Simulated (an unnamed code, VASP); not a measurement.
# HfO2 in VASP and in the unnamed code

The input INCAR:

```
ALGO = Normal
EDIFF = 1E-7
EDIFFG = -0.01
ENCUT = 600
GGA = PS
IBRION = 2
ISIF = 3
ISMEAR = -1
LASPH = T
LCHARG = F
LREAL = F
LWAVE = F
NELM = 100
NSW = 60
PREC = Accurate
SIGMA = 0.05
```

Contents of KPOINTS:

```
k-points
0
Gamma
  5 8 4
```

The input POSCAR:

```
HfO2
1.0
    5.5563950000      0.0000000000      0.0000000000
    0.0000000000      3.3335970000      0.0000000000
    0.0000000000      0.0000000000      6.5049950000
Hf O
4 8
Direct
    0.7486820000      0.7500000000      0.6078710000
    0.2513180000      0.2500000000      0.3921290000
    0.2486820000      0.7500000000      0.8921290000
    0.7513180000      0.2500000000      0.1078710000
    0.6394990000      0.2500000000      0.4234000000
    0.3605010000      0.7500000000      0.5766000000
    0.1394990000      0.2500000000      0.0766000000
    0.8605010000      0.7500000000      0.9234000000
    0.5207940000      0.2500000000      0.8414530000
    0.4792060000      0.7500000000      0.1585470000
    0.0207940000      0.2500000000      0.6585470000
    0.9792060000      0.7500000000      0.3414530000
```

Contents of input.yaml:

```yaml
crystal:
  lattice:
    - [5.556395, 0.0, 0.0]
    - [0.0, 3.333597, 0.0]
    - [0.0, 0.0, 6.504995]
  atoms:
    - { symbol: Hf, position: [0.748682, 0.75, 0.607871] }
    - { symbol: Hf, position: [0.251318, 0.25, 0.392129] }
    - { symbol: Hf, position: [0.248682, 0.75, 0.892129] }
    - { symbol: Hf, position: [0.751318, 0.25, 0.107871] }
    - { symbol: O, position: [0.639499, 0.25, 0.4234] }
    - { symbol: O, position: [0.360501, 0.75, 0.5766] }
    - { symbol: O, position: [0.139499, 0.25, 0.0766] }
    - { symbol: O, position: [0.860501, 0.75, 0.9234] }
    - { symbol: O, position: [0.520794, 0.25, 0.841453] }
    - { symbol: O, position: [0.479206, 0.75, 0.158547] }
    - { symbol: O, position: [0.020794, 0.25, 0.658547] }
    - { symbol: O, position: [0.979206, 0.75, 0.341453] }
hamiltonian:
  xc: pbesol
  pseudopotentials: { kind: paw }
kpoints:
  mp_grid: { grid: [5, 8, 4] }
scf:
  occupations: { method: fermi_dirac, width: 0.05 }
output:
  forces: true
  stress: true
  eigenvalues: true
  write_density: true
  write_potential: true
  elf: true
  volumetric_format: npy
relax:
  f_tol: 0.01
  max_steps: 40
  cell: { stress_tol: 0.05 }
```

Alike in both runs: task relaxation of cell and atoms; functional PBEsol; k mesh 5 × 8 × 4; occupations fermi-dirac, width 0.05 eV; no spin polarisation.

|  | VASP | unnamed code |
| --- | --- | --- |
| version | VASP 6.6.1 | unnamed code |
| potentials or method | VASP PAW PBE potentials, release 64 (Hf_pv, O) | unnamed-code PAW |
| plane-wave cutoff (eV) | 600 | 420 |
| valence electrons in the cell | 88 | 152 |

The unnamed code gave:

* gap on the k mesh at the Fermi level, each at its own relaxed structure (eV): 3.29
* relaxed volume (Å³/atom): 9.79
* relaxed length of the cell vector where the two differ most in proportion (Å): 3.294

Which values does VASP return?

gap on the k mesh at the Fermi level, each at its own relaxed structure (eV): 3.25; relaxed volume (Å³/atom): 9.65; relaxed length of the cell vector where the two differ most in proportion (Å): 3.276.

VASP's potentials were made for PBE, not for PBEsol. VASP's potentials hold 88 valence electrons a cell and the unnamed code's 152, so a difference there can come from the potentials and not from the codes.

Neither program's run includes spin-orbit coupling. Noted on the unnamed code's run: Pulay correction over one GPa; odd divisions of the mesh miss points on the zone boundary, where band edges often lie, so the gap on the mesh can be too wide; the plane-wave basis is chosen anew once the cell has moved, so the energies of steps on either side of that aren't comparable.

How long it took:

|  | VASP | unnamed code |
| --- | --- | --- |
| wall time | not given | 173 s |
| run on | 1 core | 4 threads |
| processor | virtual AMD Turin | Arm Neoverse N1 |
| launch command | `mpirun -np 1 vasp_std > vasp.out` | `dft run input.yaml --threads 4 --pin off --max-ram 11264MiB --backend cpu --events-out ev --progress --plain --runs-dir out` |

Each time is that of a single run on a host shared with other jobs, which can slow it. The unnamed code's time covers its whole relaxation, of 9 steps. The unnamed code was a development build.
